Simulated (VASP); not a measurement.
# CoPt2O2 in VASP: relaxation of the atoms with PBEsol

Aim: the relaxation of the atoms of CoPt2O2 with PBEsol.

All numbers are computed with VASP 6.6.1; they aren't measurements. Logs are shortened: lines on timing, memory, paths and dates and some standing lists are left out, and cuts for length are marked.

### 1 The cell of the first run

The cell holds a slab with vacuum, 5 atoms: a = 2.810 Å, b = 2.810 Å, c = 20.899 Å, α = 90.00°, β = 90.00°, γ = 120.00°.

### 2 Relaxation of the atoms, PBEsol

File INCAR:

```
PREC = Accurate ; ENCUT = 520
EDIFF = 1E-6 ; ISMEAR = 0
SIGMA = 0.1 ; LREAL = F
LASPH = T ; NELM = 60
ALGO = Normal ; ISIF = 2
LWAVE = F ; LCHARG = F
LDIPOL = T ; IDIPOL = 3
DIPOL = 0.5 0.5 0.500 ; GGA = PS
IBRION = 2 ; NSW = 80
EDIFFG = -0.02
```

File KPOINTS:

```
Automatic mesh
0
Gamma
  12 12 1
```

File POSCAR:

```
CoPt2O2
1.0
    2.8101831225      0.0000000000      0.0000000000
   -1.4050915612      2.4336899733      0.0000000000
    0.0000000000      0.0000000000     20.8988731690
Pt O Co
2 2 1
Direct
    0.6666666667      0.3333333333      0.3588710233
    0.3333333333      0.6666666667      0.6411289767
    0.6666666667      0.3333333333      0.4539101518
    0.3333333333      0.6666666667      0.5460898482
    0.0000000000      0.0000000000      0.5000000000
```

Potentials or basis: VASP PAW PBE potentials, release 64 (Pt, O, Co).

Command:

```
$ cat potpaw_PBE.64/Pt/POTCAR potpaw_PBE.64/O/POTCAR potpaw_PBE.64/Co/POTCAR > POTCAR
$ mpirun -np 1 vasp_std > vasp.out
```

OUTCAR:

```text
PREC = Accurate
   ENCUT = 520
   EDIFF = 1E-6
   ISMEAR = 0
   LREAL = F
   LASPH = T
   NELM = 60
   ISIF = 2
   GGA = PS
   IBRION = 2
   NSW = 80
   EDIFFG = -0.02

 ion  position               nearest neighbor table
   1  0.667  0.333  0.359-   3 1.99
   2  0.333  0.667  0.641-   4 1.99
   3  0.667  0.333  0.454-   5 1.89   5 1.89   5 1.89   1 1.99
   4  0.333  0.667  0.546-   5 1.89   5 1.89   5 1.89   2 1.99
   5  0.000  0.000  0.500-   3 1.89   4 1.89   4 1.89   3 1.89   3 1.89   4 1.89

  LATTYP: Found a hexagonal cell.
 ALAT       =     2.8101831225
 C/A-ratio  =     7.4368367676

  Lattice vectors:

 A1 = (   2.8101831225,   0.0000000000,   0.0000000000)
 A2 = (  -1.4050915612,   2.4336899733,   0.0000000000)
 A3 = (   0.0000000000,   0.0000000000,  20.8988731690)

Analysis of symmetry for initial positions (statically):
=====================================================================
 Subroutine PRICEL returns:
 Original cell was already a primitive cell.

 Routine SETGRP: Setting up the symmetry group for a
 hexagonal supercell.

 Subroutine GETGRP returns: Found 12 space group operations
 (whereof 12 operations were pure point group operations)
 out of a pool of 24 trial point group operations.

The static configuration has the point symmetry D_3d.

Analysis of symmetry for dynamics (positions and initial velocities):
=====================================================================
 Subroutine PRICEL returns:
 Original cell was already a primitive cell.

 Routine SETGRP: Setting up the symmetry group for a
 hexagonal supercell.

 Subroutine GETGRP returns: Found 12 space group operations
 (whereof 12 operations were pure point group operations)
 out of a pool of 24 trial point group operations.

The dynamic configuration has the point symmetry D_3d.

 Subroutine INISYM returns: Found 12 space group operations
 (whereof 12 operations are pure point group operations),
 and found     1 'primitive' translations

----------------------------------------------------------------------------------------

                                     Primitive cell

  volume of cell :     142.9298

  direct lattice vectors                    reciprocal lattice vectors
     2.810183122  0.000000000  0.000000000     0.355848696  0.205449340  0.000000000
    -1.405091561  2.433689973  0.000000000     0.000000000  0.410898681  0.000000000
     0.000000000  0.000000000 20.898873169     0.000000000  0.000000000  0.047849470

  length of vectors
     2.810183122  2.810183122 20.898873169     0.410898681  0.410898681  0.047849470

  position of ions in fractional coordinates (direct lattice)
     0.666666667  0.333333333  0.358871023
     0.333333333  0.666666667  0.641128977
     0.666666667  0.333333333  0.453910152
     0.333333333  0.666666667  0.546089848
     0.000000000  0.000000000  0.500000000

  ion indices of the primitive-cell ions
   primitive index   ion index
                 1           1
                 2           2
                 3           3
                 4           4
                 5           5

----------------------------------------------------------------------------------------

 KPOINTS: Automatic mesh

Automatic generation of k-mesh.
 Grid dimensions read from file:
 generate k-points for:   12   12    1

 Generating k-lattice:

  Cartesian coordinates                     Fractional coordinates (reciprocal lattice)
     0.029654058  0.017120778  0.000000000     0.083333333  0.000000000  0.000000000
     0.000000000  0.034241557  0.000000000     0.000000000  0.083333333  0.000000000
     0.000000000  0.000000000  0.047849470     0.000000000  0.000000000  1.000000000

  Length of vectors
     0.034241557  0.034241557  0.047849470

  Shift w.r.t. Gamma in fractional coordinates (k-lattice)
     0.000000000  0.000000000  0.000000000

 Subroutine IBZKPT returns following result:
 ===========================================

 Found     19 irreducible k-points:

 Following reciprocal coordinates:
            Coordinates               Weight
  0.000000  0.000000  0.000000      1.000000
  0.083333 -0.000000  0.000000      6.000000
  0.166667  0.000000  0.000000      6.000000
  0.250000 -0.000000  0.000000      6.000000
  0.333333  0.000000  0.000000      6.000000
  0.416667  0.000000  0.000000      6.000000
[... 11 lines left out ...]
  0.333333  0.250000  0.000000     12.000000
  0.333333  0.333333  0.000000      2.000000
   k-points           NKPTS =     19   k-points in BZ     NKDIM =     19   number of bands    NBANDS=     24
   number of dos      NEDOS =    301   number of ions     NIONS =      5
   total plane-waves  NPLWV =  92160
   dimension x,y,z NGX =    24 NGY =   24 NGZ =  160
   dimension x,y,z NGXF=    48 NGYF=   48 NGZF=  320
   ions per type =               2   2   1
   NGX,Y,Z   is equivalent  to a cutoff of  14.20, 14.20, 12.73 a.u.
   NGXF,Y,Z  is equivalent  to a cutoff of  28.40, 28.40, 25.46 a.u.
 SYSTEM =  unknown system
   PREC   = accura    normal or accurate (medium, high low for compatibility)
   ISTART =      0    job   : 0-new  1-cont  2-samecut
   ICHARG =      2    charge: 1-file 2-atom 10-const
   ISPIN  =      1    spin polarized calculation?
   LNONCOLLINEAR =      F non collinear calculations
   LSORBIT =      F    spin-orbit coupling
   LASPH  =      T    aspherical Exc in radial PAW
   ENCUT  =  520.0 eV  38.22 Ry    6.18 a.u.   5.23  5.23 38.86*2*pi/ulx,y,z
   NELM   =     60;   NELMIN=  2; NELMDL= -5     # of ELM steps
   EDIFF  = 0.1E-05   stopping-criterion for ELM
   LREAL  =      F    real-space projection
   EDIFFG = -.2E-01   stopping-criterion for IOM
   NSW    =     80    number of steps for IOM
   IBRION =      2    ionic relax: 0-MD 1-quasi-New 2-CG
   NFREE  =      1    steps in history (QN), initial steepest desc. (CG)
   ISIF   =      2    stress and relaxation
   ISYM   =      2    0-nonsym 1-usesym 2-fastsym
   POTIM  = 0.5000    time-step for ionic-motion
   TEBEG  =    0.0;   TEEND  =   0.0 temperature during run
   PSTRESS=    0.0 pullay stress
   NELECT =      41.0000    total number of electrons
   NUPDOWN=      -1.0000    fix difference up-down
   EMIN   =  10.00;   EMAX   =-10.00  energy-range for DOS
   EFERMI =   0.00;   METHOD = LEGACY
   ISMEAR =     0;   SIGMA  =   0.10  broadening in eV -4-tet -1-fermi 0-gaus
   EFERMI_NEDOS =   21; number of points for ismear=-14 and -15
   IALGO  =     38    algorithm
   IMIX   =      4    mixing-type and parameters
     AMIX     =   0.40;   BMIX     =  1.00
     AMIX_MAG =   1.60;   BMIX_MAG =  1.00
  volume/ion in A,a.u.               =      28.59       192.91
  Fermi-wavevector in a.u.,A,eV,Ry     =   1.079680  2.040300 15.860443  1.165710
  Thomas-Fermi vector in A             =   2.215652
   LORBIT       =      0    0 simple, 1 ext, 2 COOP (PROOUT), +10 PAW based schemes
   GGA     = PS    functional components
   LHFCALC =     F    Hartree Fock is set to
   AEXX    =    0.0000 exact exchange contribution
   IVDW    =     0    specifies the selected vdW correction
   LEPSILON=     F    determine dielectric tensor
   LRPA    =     F    only Hartree local field effects (RPA)
 conjugate gradient relaxation of ions
 non-spin polarized calculation
 Gauss-broadening in eV      SIGMA  =   0.10
  energy-cutoff  :      520.00
  volume of cell :      142.93
 maximum number of plane-waves:      3876
 NGX is ok and might be reduce to    24
   NGX = 11   NGY = 11   NGZ = 77

--------------------------------------- Ionic step        1  -------------------------------------------

 number of electron      41.0000004 magnetization

 Free energy of the ion-electron system (eV)
  ---------------------------------------------------
  ext. energy  EPLUGINS =         0.00000000
  ---------------------------------------------------
  free energy    TOTEN  =       -32.89385174 eV

  energy without entropy =      -32.85876469  energy(sigma->0) =      -32.87630821

------------------------ aborting loop because EDIFF is reached ----------------------------------------

  FORCE on cell =-STRESS in cart. coord.  units (eV):
  Direction    XX          YY          ZZ          XY          YZ          ZX
  --------------------------------------------------------------------------------------
  -------------------------------------------------------------------------------------
  Total       -4.2084885     -4.2084885      4.1543718     -0.0000000      0.0000000      0.0000000
  in kB      -47.1752256    -47.1752256     46.5686022     -0.0000000      0.0000000      0.0000000
  external PRESSURE =     -15.9272830 kB  Pullay stress =       0.0000000 kB
[... 104 lines left out ...]
--------------------------------------- Ionic step        4  -------------------------------------------

 number of electron      41.0000004 magnetization

 dipolmoment           0.000000      0.000000      0.000000 electrons x Angstroem

------------------------ aborting loop because EDIFF is reached ----------------------------------------

  FORCE on cell =-STRESS in cart. coord.  units (eV):
  Direction    XX          YY          ZZ          XY          YZ          ZX
  --------------------------------------------------------------------------------------
  -------------------------------------------------------------------------------------
  Total       -5.0980881     -5.0980881      0.7982140     -0.0000000     -0.0000000     -0.0000000
  in kB      -57.1472288    -57.1472288      8.9476131     -0.0000000     -0.0000000     -0.0000000
  external PRESSURE =     -35.1156148 kB  Pullay stress =       0.0000000 kB
[... 26 lines left out ...]
--------------------------------------- Ionic step        5  -------------------------------------------

 number of electron      41.0000004 magnetization

 dipolmoment           0.000000      0.000000     -0.000000 electrons x Angstroem

 Free energy of the ion-electron system (eV)
  ---------------------------------------------------
  ext. energy  EPLUGINS =         0.00000000
  ---------------------------------------------------
  free energy    TOTEN  =       -32.95608062 eV

  energy without entropy =      -32.92373276  energy(sigma->0) =      -32.93990669

 E-fermi :   0.1674     XC(G=0):  -6.0526

 val. band max:        0.1574657247   @ k =   0.2500   0.1667   0.0000
 cond. band min:       0.1776770888   @ k =   0.4167   0.1667   0.0000
 fundamental gap:      0.0202113641
 Fermi energy:         0.1674271799

 k-point     1 :       0.0000    0.0000    0.0000
  band No.  band energies     occupation
      1     -21.0610      2.00000
      2     -19.4150      2.00000
      3      -8.6077      2.00000
      4      -6.8091      2.00000
      5      -6.4825      2.00000
      6      -6.0678      2.00000
[... 502 lines left out ...]
     23       1.5139      0.00000
     24       5.9251      0.00000

------------------------ aborting loop because EDIFF is reached ----------------------------------------

 vacuum level on the upper side and lower side of the slab       (xc-potential included)        -0.010        -0.010

  FORCE on cell =-STRESS in cart. coord.  units (eV):
  Direction    XX          YY          ZZ          XY          YZ          ZX
  --------------------------------------------------------------------------------------
  -------------------------------------------------------------------------------------
  Total       -5.5561673     -5.5561673     -0.0458317     -0.0000000      0.0000000     -0.0000000
  in kB      -62.2820861    -62.2820861     -0.5137528     -0.0000000      0.0000000     -0.0000000
  external PRESSURE =     -41.6926417 kB  Pullay stress =       0.0000000 kB
[... 20 lines left out ...]
  FREE ENERGIE OF THE ION-ELECTRON SYSTEM (eV)
  ---------------------------------------------------
  free  energy   TOTEN  =       -32.9560806182 eV

  energy  without entropy=      -32.9237327589  energy(sigma->0) =      -32.93990669

 reached required accuracy - stopping structural energy minimisation

 vacuum level on the upper side and lower side of the slab         5.755         5.755
```

Wall time 2.3 min (1 thread of Intel Xeon 6975P-C (Granite Rapids), shared host); peak memory 0.34 GiB.

Results:

```
Free energy                  : -32.9561 eV
Energy gained by relaxing    : 12.4 meV/atom
Ionic steps                  : 5
Largest force after relaxing : 0.005 eV/Å
```

Forces in eV/Å, atoms in the order of the input:
```
Pt   0.000  0.000 -0.005
Pt   0.000  0.000  0.005
O    0.000  0.000 -0.005
O    0.000  0.000  0.005
Co   0.000  0.000  0.000
```

The path:
| step | energy change (eV) | largest force (eV/Å) | pressure (GPa) |
| --- | --- | --- | --- |
| 1 | 0.0000 | 0.7940 | -1.59 |
| 2 | -0.0378 | 0.3612 | -2.57 |
| 3 | -0.0388 | 0.4768 | -2.74 |
| 4 | -0.0571 | 0.2169 | -3.51 |
| 5 | -0.0622 | 0.0054 | -4.17 |

Final structure:
```
Pt O Co
1.0
     2.81018    0.00000    0.00000
    -1.40509    2.43369    0.00000
     0.00000    0.00000   20.89887
Pt O Co
2 2 1
Direct
  0.66667 0.33333 0.35470
  0.33333 0.66667 0.64530
  0.66667 0.33333 0.45291
  0.33333 0.66667 0.54709
  0.00000 0.00000 0.50000
```

Levels at points of the mesh, in eV from the Fermi level:
| k point | band 17 | band 18 | band 19 | band 20 | band 21 | band 22 | band 23 | band 24 |
| --- | --- | --- | --- | --- | --- | --- | --- | --- |
| (0.00, 0.00, 0.00) | -1.70 | -0.92 | -0.92 | -0.78 | -0.52 | -0.52 | -0.20 | 1.78 |
| (0.50, 0.00, 0.00) | -0.86 | -0.21 | 0.10 | 0.49 | 0.49 | 1.63 | 1.66 | 2.42 |

Caveat: the PAW data sets were made with another functional, which shifts forces and pressure a little; spin-orbit coupling is left out, which moves the levels of the heavy elements; an odd number of electrons without spin polarisation forces a metal; a magnetic or distorted state may lie lower; the run has no spin polarisation. With open d or f shells a metallic result of PBEsol can be an artefact of self-interaction; +U or a hybrid may open a gap.
